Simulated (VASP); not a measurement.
# Al2Cu (I4/mcm) in VASP: notebook

Al2Cu is run at these levels: r2SCAN, PBEsol+D3(BJ); tasks: relaxation of cell and atoms, single point.

Program: VASP 6.6.1. These are calculated values, not measurements. Logs are shortened: lines on timing, memory, paths and dates and some standing lists are left out, and cuts for length are marked.

## Step 1: The cell of the first run

Symmetry: I4/mcm, No. 140, tetragonal system. The conventional cell has a = 6.067 Å, b = 6.067 Å, c = 4.877 Å, α = 90.00°, β = 90.00°, γ = 90.00°. Within 3.2 Å of Cu (site symmetry 422) lie 2 Cu at 2.44 Å and 8 Al at 2.59 Å. Within 3.4 Å of Al (site symmetry m2m) lie 4 Cu at 2.59 Å and 11 Al at 2.71 to 3.23 Å.

## Step 2: Relaxation of cell and atoms, r2SCAN

POSCAR

```
Al2Cu
1.0
   -3.0335000000      3.0335000000      2.4385000000
    3.0335000000     -3.0335000000      2.4385000000
    3.0335000000      3.0335000000     -2.4385000000
Cu Al
2 4
Direct
    0.2500000000      0.2500000000      0.0000000000
    0.7500000000      0.7500000000      0.0000000000
    0.3419000000      0.1581000000      0.5000000000
    0.8419000000      0.3419000000      0.1838000000
    0.6581000000      0.8419000000      0.5000000000
    0.1581000000      0.6581000000      0.8162000000
```

INCAR.step1

```
SYSTEM = Al2Cu
PREC = Accurate
ENCUT = 600
ISMEAR = -1
SIGMA = 0.05
LREAL = .False.
LASPH = .True.
NELM = 100
GGA = PE
ALGO = Normal
EDIFF = 1E-4
LWAVE = .True.
LCHARG = .False.
```

INCAR.step2

```
SYSTEM = Al2Cu
PREC = Accurate
ENCUT = 600
EDIFF = 1E-6
ISMEAR = -1
SIGMA = 0.05
LREAL = .False.
LASPH = .True.
NELM = 100
ALGO = Normal
ISIF = 3
LWAVE = .False.
LCHARG = .False.
METAGGA = R2SCAN
LMIXTAU = .True.
IBRION = 2
NSW = 60
EDIFFG = -0.01
ISTART = 1
```

KPOINTS

```
regular mesh
0
Gamma
  7 7 7
  0 0 0
```

Potentials or basis: VASP PAW PBE potentials, release 64 (Cu, Al).

Command:

```console
$ cat potpaw_PBE.64/Cu/POTCAR potpaw_PBE.64/Al/POTCAR > POTCAR
$ cp INCAR.step1 INCAR
$ mpirun -np 1 vasp_std > vasp.out
$ cp INCAR.step2 INCAR
$ mpirun -np 1 vasp_std > vasp.out
```

OUTCAR:

```text
SYSTEM = Al2Cu
   PREC = Accurate
   ENCUT = 600
   EDIFF = 1E-6
   ISMEAR = -1
   LREAL = .False.
   LASPH = .True.
   NELM = 100
   ISIF = 3
   METAGGA = R2SCAN
   IBRION = 2
   NSW = 60
   EDIFFG = -0.01
   ISTART = 1

 ion  position               nearest neighbor table
   1  0.250  0.250  0.000-   2 2.44   2 2.44   6 2.59   4 2.59   6 2.59   4 2.59   3 2.59   3 2.59
                             5 2.59   5 2.59
   2  0.750  0.750  0.000-   1 2.44   1 2.44   6 2.59   4 2.59   6 2.59   4 2.59   5 2.59   5 2.59
                             3 2.59   3 2.59
   3  0.342  0.158  0.500-   1 2.59   1 2.59   2 2.59   2 2.59   5 2.71   5 2.90   5 2.90   6 3.10
                             4 3.10   6 3.10   4 3.10   6 3.23   4 3.23   4 3.23   6 3.23
   4  0.842  0.342  0.184-   1 2.59   2 2.59   2 2.59   1 2.59   6 2.71   6 2.90   6 2.90   3 3.10
                             5 3.10   3 3.10   5 3.10   3 3.23   5 3.23   3 3.23   5 3.23
   5  0.658  0.842  0.500-   2 2.59   2 2.59   1 2.59   1 2.59   3 2.71   3 2.90   3 2.90   6 3.10
                             4 3.10   6 3.10   4 3.10   6 3.23   4 3.23   6 3.23   4 3.23
   6  0.158  0.658  0.816-   1 2.59   2 2.59   2 2.59   1 2.59   4 2.71   4 2.90   4 2.90   3 3.10
                             5 3.10   5 3.10   3 3.10   3 3.23   5 3.23   3 3.23   5 3.23

  LATTYP: Found a body centered tetragonal cell.
 ALAT       =     6.0670000000
 C/A-ratio  =     0.8038569309

  Lattice vectors:

 A1 = (  -3.0335000000,   3.0335000000,   2.4385000000)
 A2 = (   3.0335000000,  -3.0335000000,   2.4385000000)
 A3 = (   3.0335000000,   3.0335000000,  -2.4385000000)

Analysis of symmetry for initial positions (statically):
=====================================================================
 Subroutine PRICEL returns:
 Original cell was already a primitive cell.

 Routine SETGRP: Setting up the symmetry group for a
 body centered tetragonal supercell.

 Subroutine GETGRP returns: Found 16 space group operations
 (whereof  8 operations were pure point group operations)
 out of a pool of 16 trial point group operations.

The static configuration has the point symmetry C_4h.
 The point group associated with its full space group is D_4h.

Analysis of symmetry for dynamics (positions and initial velocities):
=====================================================================
 Subroutine PRICEL returns:
 Original cell was already a primitive cell.

 Routine SETGRP: Setting up the symmetry group for a
 body centered tetragonal supercell.

 Subroutine GETGRP returns: Found 16 space group operations
 (whereof  8 operations were pure point group operations)
 out of a pool of 16 trial point group operations.

The dynamic configuration has the point symmetry C_4h.
 The point group associated with its full space group is D_4h.

 Subroutine INISYM returns: Found 16 space group operations
 (whereof  8 operations are pure point group operations),
 and found     1 'primitive' translations

----------------------------------------------------------------------------------------

                                     Primitive cell

  volume of cell :      89.7575

  direct lattice vectors                    reciprocal lattice vectors
    -3.033500000  3.033500000  2.438500000     0.000000000  0.164826108  0.205044084
     3.033500000 -3.033500000  2.438500000     0.164826108  0.000000000  0.205044084
     3.033500000  3.033500000 -2.438500000     0.164826108  0.164826108  0.000000000

  length of vectors
     4.934625290  4.934625290  4.934625290     0.263079309  0.263079309  0.233099318

  position of ions in fractional coordinates (direct lattice)
     0.250000000  0.250000000  0.000000000
     0.750000000  0.750000000  0.000000000
     0.341900000  0.158100000  0.500000000
     0.841900000  0.341900000  0.183800000
     0.658100000  0.841900000  0.500000000
     0.158100000  0.658100000  0.816200000

  ion indices of the primitive-cell ions
   primitive index   ion index
                 1           1
                 2           2
                 3           3
                 4           4
                 5           5
                 6           6

----------------------------------------------------------------------------------------

 KPOINTS: regular mesh

Automatic generation of k-mesh.
 Grid dimensions read from file:
 generate k-points for:    7    7    7

 Generating k-lattice:

  Cartesian coordinates                     Fractional coordinates (reciprocal lattice)
     0.000000000  0.023546587  0.029292012     0.142857143 -0.000000000  0.000000000
     0.023546587  0.000000000  0.029292012    -0.000000000  0.142857143  0.000000000
     0.023546587  0.023546587  0.000000000     0.000000000  0.000000000  0.142857143

  Length of vectors
     0.037582758  0.037582758  0.033299903

  Shift w.r.t. Gamma in fractional coordinates (k-lattice)
     0.000000000  0.000000000  0.000000000

 Subroutine IBZKPT returns following result:
 ===========================================

 Found     40 irreducible k-points:

 Following reciprocal coordinates:
            Coordinates               Weight
  0.000000  0.000000  0.000000      1.000000
  0.142857  0.000000  0.000000      8.000000
  0.285714  0.000000  0.000000      8.000000
  0.428571 -0.000000  0.000000      8.000000
  0.142857  0.142857  0.000000      8.000000
  0.285714  0.142857  0.000000     16.000000
[... 16 lines left out ...]
 -0.142857  0.285714  0.142857      8.000000
 -0.428571  0.428571  0.142857      8.000000
 [... further k-points ...]
   k-points           NKPTS =     40   k-points in BZ     NKDIM =     40   number of bands    NBANDS=     21
   number of dos      NEDOS =    301   number of ions     NIONS =      6
   total plane-waves  NPLWV =  64000
   dimension x,y,z NGX =    40 NGY =   40 NGZ =   40
   dimension x,y,z NGXF=    80 NGYF=   80 NGZF=   80
   ions per type =               2   4
   NGX,Y,Z   is equivalent  to a cutoff of  13.48, 13.48, 13.48 a.u.
   NGXF,Y,Z  is equivalent  to a cutoff of  26.95, 26.95, 26.95 a.u.
 SYSTEM =  Al2Cu
   PREC   = accura    normal or accurate (medium, high low for compatibility)
   ISTART =      1    job   : 0-new  1-cont  2-samecut
   ICHARG =      0    charge: 1-file 2-atom 10-const
   ISPIN  =      1    spin polarized calculation?
   LNONCOLLINEAR =      F non collinear calculations
   LSORBIT =      F    spin-orbit coupling
   LASPH  =      T    aspherical Exc in radial PAW
   ENCUT  =  600.0 eV  44.10 Ry    6.64 a.u.   9.86  9.86  9.86*2*pi/ulx,y,z
   NELM   =    100;   NELMIN=  2; NELMDL=  0     # of ELM steps
   EDIFF  = 0.1E-05   stopping-criterion for ELM
   LREAL  =      F    real-space projection
   EDIFFG = -.1E-01   stopping-criterion for IOM
   NSW    =     60    number of steps for IOM
   IBRION =      2    ionic relax: 0-MD 1-quasi-New 2-CG
   NFREE  =      1    steps in history (QN), initial steepest desc. (CG)
   ISIF   =      3    stress and relaxation
   ISYM   =      2    0-nonsym 1-usesym 2-fastsym
   POTIM  = 0.5000    time-step for ionic-motion
   TEBEG  =    0.0;   TEEND  =   0.0 temperature during run
   PSTRESS=    0.0 pullay stress
   NELECT =      34.0000    total number of electrons
   NUPDOWN=      -1.0000    fix difference up-down
   EMIN   =  10.00;   EMAX   =-10.00  energy-range for DOS
   EFERMI =   0.00;   METHOD = LEGACY
   ISMEAR =    -1;   SIGMA  =   0.05  broadening in eV -4-tet -1-fermi 0-gaus
   EFERMI_NEDOS =   21; number of points for ismear=-14 and -15
   IALGO  =     38    algorithm
   IMIX   =      4    mixing-type and parameters
     AMIX     =   0.40;   BMIX     =  1.00
     AMIX_MAG =   1.60;   BMIX_MAG =  1.00
  volume/ion in A,a.u.               =      14.96       100.95
  Fermi-wavevector in a.u.,A,eV,Ry     =   1.184525  2.238428 19.090326  1.403099
  Thomas-Fermi vector in A             =   2.320737
   LORBIT       =      0    0 simple, 1 ext, 2 COOP (PROOUT), +10 PAW based schemes
   METAGGA = R2SCAN    functional components
   LHFCALC =     F    Hartree Fock is set to
   AEXX    =    0.0000 exact exchange contribution
   IVDW    =     0    specifies the selected vdW correction
   LEPSILON=     F    determine dielectric tensor
   LRPA    =     F    only Hartree local field effects (RPA)
 conjugate gradient relaxation of ions
 non-spin polarized calculation
  energy-cutoff  :      600.00
  volume of cell :       89.76
 maximum number of plane-waves:      3020
   NGX = 19   NGY = 19   NGZ = 19

--------------------------------------- Ionic step        1  -------------------------------------------

 number of electron      33.9999978 magnetization

 Free energy of the ion-electron system (eV)
  ---------------------------------------------------
  ext. energy  EPLUGINS =         0.00000000
  ---------------------------------------------------
  free energy    TOTEN  =       -49.50549311 eV

  energy without entropy =      -49.49657607  energy(sigma->0) =      -49.50103459

------------------------ aborting loop because EDIFF is reached ----------------------------------------

  FORCE on cell =-STRESS in cart. coord.  units (eV):
  Direction    XX          YY          ZZ          XY          YZ          ZX
  --------------------------------------------------------------------------------------
  -------------------------------------------------------------------------------------
  Total       -2.2769016     -2.2769016     -2.2865568      0.0000000     -0.0000000      0.0000000
  in kB      -40.6428450    -40.6428450    -40.8151911      0.0000000     -0.0000000      0.0000000
  external PRESSURE =     -40.7002937 kB  Pullay stress =       0.0000000 kB
[... 225 lines left out ...]
  energy  without entropy=      -49.5414797853  energy(sigma->0) =      -49.54611834

--------------------------------------- Ionic step        7  -------------------------------------------

 number of electron      34.0000002 magnetization

 Free energy of the ion-electron system (eV)
  ---------------------------------------------------
  ext. energy  EPLUGINS =         0.00000000
  ---------------------------------------------------
  free energy    TOTEN  =       -49.55078659 eV

  energy without entropy =      -49.54153580  energy(sigma->0) =      -49.54616119

 E-fermi :   8.4009     XC(G=0): -11.8663

 val. band max:        8.3220614169   @ k =   0.0000   0.0000   0.0000
 cond. band min:       8.4060934940   @ k =  -0.2857  -0.4286   0.2857
 fundamental gap:      0.0840320771
 Fermi energy:         8.4008635053

 k-point     1 :       0.0000    0.0000    0.0000
  band No.  band energies     occupation
      1      -3.3477      2.00000
      2       2.5954      2.00000
      3       2.8098      2.00000
      4       2.8099      2.00000
      5       2.8725      2.00000
      6       3.7933      2.00000
[... 550 lines left out ...]
      5       3.1403      2.00000
      6       3.2435      2.00000
[... 13 lines left out ...]
     20      11.4957      0.00000
     21      11.8833      0.00000

 [... further k-points ...]

------------------------ aborting loop because EDIFF is reached ----------------------------------------

  FORCE on cell =-STRESS in cart. coord.  units (eV):
  Direction    XX          YY          ZZ          XY          YZ          ZX
  --------------------------------------------------------------------------------------
  -------------------------------------------------------------------------------------
  Total       -0.0141648     -0.0141648      0.0142210      0.0000000      0.0000000      0.0000000
  in kB       -0.2626113     -0.2626113      0.2636532      0.0000000      0.0000000      0.0000000
  external PRESSURE =      -0.0871898 kB  Pullay stress =       0.0000000 kB
[... 21 lines left out ...]
  FREE ENERGIE OF THE ION-ELECTRON SYSTEM (eV)
  ---------------------------------------------------
  free  energy   TOTEN  =       -49.5507865856 eV

  energy  without entropy=      -49.5415357998  energy(sigma->0) =      -49.54616119

 reached required accuracy - stopping structural energy minimisation
```

It took 13 min on 1 thread of Intel Xeon 6975P-C (Granite Rapids), shared host; peak memory 0.32 GiB.

What came out:

```yaml
Free_energy: -49.5508 eV
Relaxed_volume: 14.40 Å³/atom
Relaxed_cell: a = 4.872 Å, b = 4.872 Å, c = 4.872 Å, α = 104.16°, β = 104.16°, γ = 120.71°
Space_group_after_relaxing_to_0.1_Å: I4/mcm (No. 140)
Energy_gained_by_relaxing: 7.5 meV/atom
Ionic_steps: 7
Pressure_after_relaxing: 0.0 GPa
Band_gap_on_the_k_mesh: zero (bands 17 and 18 overlap by 3.85 eV)
```

Step by step:
```
step  energy change (eV)  largest force (eV/Å)  pressure (GPa)  volume (Å³)
   1              0.0000                0.0830           -4.07        89.76
   2             -0.0359                0.0230            2.02        84.91
   3             -0.0448                0.0434           -0.03        86.36
   4             -0.0448                0.0425            0.09        86.30
   5             -0.0451                0.0277            0.09        86.30
   6             -0.0453                0.0055            0.07        86.32
   7             -0.0453                0.0011           -0.01        86.42
```

Final structure:
```
Cu Al
1.0
    -2.99409    2.99409    2.40999
     2.99409   -2.99409    2.40999
     2.99409    2.99409   -2.40999
Cu Al
2 4
Direct
  0.25000 0.25000 0.00000
  0.75000 0.75000 0.00000
  0.34092 0.15908 0.50000
  0.84092 0.34092 0.18183
  0.65908 0.84092 0.50000
  0.15908 0.65908 0.81817
```

Caveat: the PAW data sets were made with another functional, which shifts forces and pressure a little.

## Step 3: Single point, PBEsol+D3(BJ)

This run uses another cell than the first one, of 13.91 Å³/atom.

INCAR

```
PREC = Accurate
ENCUT = 520
EDIFF = 1E-6
ISMEAR = -1
SIGMA = 0.05
LREAL = F
LASPH = T
NELM = 100
ALGO = Normal
ISIF = 2
LWAVE = F
LCHARG = F
GGA = PS
IVDW = 12
NBANDS = 26
```

KPOINTS

```
regular mesh
0
Gamma
  7 7 7
```

POSCAR

```
Al2Cu
1.0
   -2.9581180542      2.9581180542      2.3843399204
    2.9581180542     -2.9581180542      2.3843399204
    2.9581180542      2.9581180542     -2.3843399204
Cu Al
2 4
Direct
    0.2500000000      0.2500000000      0.0000000000
    0.7500000000      0.7500000000      0.0000000000
    0.3414531812      0.1585468188      0.5000000000
    0.8414531812      0.3414531812      0.1829063624
    0.6585468188      0.8414531812      0.5000000000
    0.1585468188      0.6585468188      0.8170936376
```

Potentials or basis: VASP PAW PBE potentials, release 64 (Cu, Al).

Command:

```console
$ cat potpaw_PBE.64/Cu/POTCAR potpaw_PBE.64/Al/POTCAR > POTCAR
$ mpirun -np 1 vasp_std > vasp.out
```

OUTCAR:

```text
PREC = Accurate
   ENCUT = 520
   EDIFF = 1E-6
   ISMEAR = -1
   LREAL = F
   LASPH = T
   NELM = 100
   ISIF = 2
   GGA = PS
   IVDW = 12
 IVDW          = 12

 ion  position               nearest neighbor table
   1  0.250  0.250  0.000-   2 2.38   2 2.38   6 2.53   4 2.53   6 2.53   4 2.53   3 2.53   5 2.53
                             5 2.53   3 2.53
   2  0.750  0.750  0.000-   1 2.38   1 2.38   6 2.53   4 2.53   6 2.53   4 2.53   5 2.53   3 2.53
                             5 2.53   3 2.53
[... 915 lines left out ...]
  --------------------------------------------------------------------------------------
  -------------------------------------------------------------------------------------
  Total       0.15761     0.15761     0.13087     0.00000     0.00000     0.00000
  in kB       3.02584     3.02584     2.51245     0.00000     0.00000     0.00000
  external pressure =        2.85 kB  Pullay stress =        0.00 kB

 VOLUME and BASIS-vectors are now :
 -----------------------------------------------------------------------------
  energy-cutoff  :      520.00
  volume of cell :       83.46
      direct lattice vectors                 reciprocal lattice vectors
    -2.958118054  2.958118054  2.384339920     0.000000000  0.169026385  0.209701644
     2.958118054 -2.958118054  2.384339920     0.169026385  0.000000000  0.209701644
     2.958118054  2.958118054 -2.384339920     0.169026385  0.169026385  0.000000000

 POSITION                                       TOTAL-FORCE (eV/Angst)
 -----------------------------------------------------------------------------------
      0.00000      0.00000      1.19217         0.000000     -0.000000     -0.000000
      0.00000      0.00000      3.57651         0.000000      0.000000     -0.000000
      0.93800      2.02012      0.00000         0.000724     -0.000724     -0.000000
     -0.93800      2.02012      2.38434        -0.000724     -0.000724     -0.000000
      2.02012      0.93800      2.38434        -0.000724      0.000724      0.000000
      3.89612      0.93800     -0.00000         0.000724      0.000724      0.000000
 -----------------------------------------------------------------------------------
    total drift:                                0.000000     -0.000000      0.000000

  FREE ENERGIE OF THE ION-ELECTRON SYSTEM (eV)
  ---------------------------------------------------
  free  energy   TOTEN  =       -28.3536452621 eV

  energy  without entropy=      -28.3441910284  energy(sigma->0) =      -28.34891815
```

stdout:

```text
POSCAR found type information on POSCAR CuAl
 POSCAR found :  2 types and       6 ions
 scaLAPACK will be used
 -----------------------------------------------------------------------------
|                                                                             |
|                                                                             |
|     You enforced a specific xc type in the INCAR file but a different       |
|     I HOPE YOU KNOW WHAT YOU ARE DOING!                                     |
|                                                                             |
 -----------------------------------------------------------------------------

 LDA part: xc-table for (Slater+PW92), standard interpolation
 POSCAR, INCAR and KPOINTS ok, starting setup
 FFT: planning ... GRIDC
 FFT: planning ... GRID_SOFT
 FFT: planning ... GRID
 WAVECAR not read
 entering main loop
```

Wall time 61 s (1 thread of Intel Xeon Platinum 8488C (Sapphire Rapids), shared host); peak memory 0.24 GiB.

What came out:

* Free energy: -28.3536 eV
* Pressure: 0.3 GPa
* Band gap on the k mesh: zero (bands 17 and 18 overlap by 3.76 eV)
* Dispersion energy per atom: -0.398 eV

Caveat: the PAW data sets were made with another functional, which shifts forces and pressure a little.

The gap in the log of VASP goes by the Fermi energy; the results here count the filled bands.